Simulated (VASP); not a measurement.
Here is a VASP 6.6.1 calculation.

INCAR

```
PREC = Accurate
ENCUT = 420
EDIFF = 1E-6
ISMEAR = -1
SIGMA = 0.01
LREAL = Auto
LASPH = True
NELM = 120
ALGO = Normal
ISIF = 2
LWAVE = False
LCHARG = False
GGA = CA
NELECT = 122.0
NBANDS = 82
GGA_COMPAT = False
```

Contents of KPOINTS:

```
Automatic mesh
0
Gamma
  1 1 1
  0.25 0.25 0.25
```

File POSCAR:

```
B16P15
1.0
   -4.5480984000      4.5480984000     -4.5480984000
    4.5480984000      4.5480984000      4.5480984000
    4.5480984000     -4.5480984000     -4.5480984000
B P
16 15
Direct
   -0.0043013200     -0.0039697800     -0.0092090000
    0.0126519000      0.2593374600      0.7731874100
    0.0162663800      0.5206164800      0.5106013600
   -0.0037878700      0.7411636900      0.2463867500
    0.2507443000      0.0108786000      0.7492870000
    0.2506612400      0.2157342600      0.4643176100
    0.2507443300      0.4994733100      0.2587647100
    0.2507463700      0.7543199200      0.0036987900
    0.5052682300     -0.0042999600      0.5009152600
    0.5057807800      0.2510714500      0.2458399200
    0.4888425500      0.4974359200      0.0112878300
    0.4852216000      0.7550916700      0.7450826600
    0.7271353100     -0.0232397900      0.2267948300
    0.7507483100      0.2476747800     -0.0016393800
    0.7743755000      0.5003778900      0.7504124700
    0.7507403300      0.7476744500      0.4983559600
    0.0006536600      0.0028930300      0.7430948100
    0.2507716900      0.4215935700      0.6662105000
    0.0014278900      0.4934643100      0.2530791000
   -0.0041514500      0.7482773500     -0.0017041000
    0.2507307700     -0.0116174500      0.4951408700
    0.2507308300      0.2453256000      0.2368485200
    0.2507416900      0.5071370300      0.0189530500
    0.2507402900      0.7718296200      0.7572994600
    0.5056481400      0.0031742500      0.2531930700
    0.5008331600      0.2529836900     -0.0068135100
    0.5000573700      0.7427820700      0.5023964700
    0.7462543100     -0.0070346300     -0.0046185000
    0.7534918000      0.2494918100      0.7479058200
    0.7552316000      0.4974556500      0.4998692300
    0.7479975200      0.7467468200      0.2451599100
```

Potentials or basis: VASP PAW LDA potentials, release 64 (B, P).

Launch:

```console
$ cat potpaw_LDA.64/B/POTCAR potpaw_LDA.64/P/POTCAR > POTCAR
$ mpirun -np 1 vasp_std > vasp.out
```

**Question.** Predict the largest force.

**Answer.** 0.115 eV/Å.

Forces in eV/Å, atoms in the order of the input:
```
B    0.000  0.004  0.000
B    0.034 -0.021 -0.057
B    0.060  0.061  0.058
B    0.005 -0.002 -0.003
B   -0.027 -0.022 -0.022
B   -0.024  0.004  0.002
B   -0.022  0.018  0.018
B   -0.008  0.002  0.002
B    0.004 -0.003 -0.001
B    0.000  0.000  0.003
B    0.033 -0.058 -0.020
B    0.059  0.057  0.061
B   -0.064 -0.069  0.066
B    0.002  0.001  0.005
B   -0.064  0.066 -0.069
B    0.002  0.005  0.001
P    0.021  0.011 -0.041
P   -0.091 -0.004 -0.003
P    0.009  0.035 -0.017
P   -0.023  0.011 -0.011
P    0.013  0.003  0.004
P    0.018 -0.001  0.000
P    0.021 -0.049 -0.051
P   -0.009  0.025  0.025
P   -0.022 -0.012  0.011
P    0.020 -0.042  0.010
P    0.011 -0.018  0.035
P    0.010  0.007  0.018
P    0.013 -0.006 -0.022
P    0.011  0.019  0.008
P    0.011 -0.023 -0.007
```

Caveat: the k points lie up to 0.98 Å⁻¹ apart, too coarse for converged energies, forces and pressures; the cell carries a net charge on a neutralising background, which shifts energy and pressure.

Run time: the LDA single point behind this (31 atoms in its input) took 60 s on one MPI rank of Intel Xeon 8481C. The host was shared with other jobs, which can slow a run.
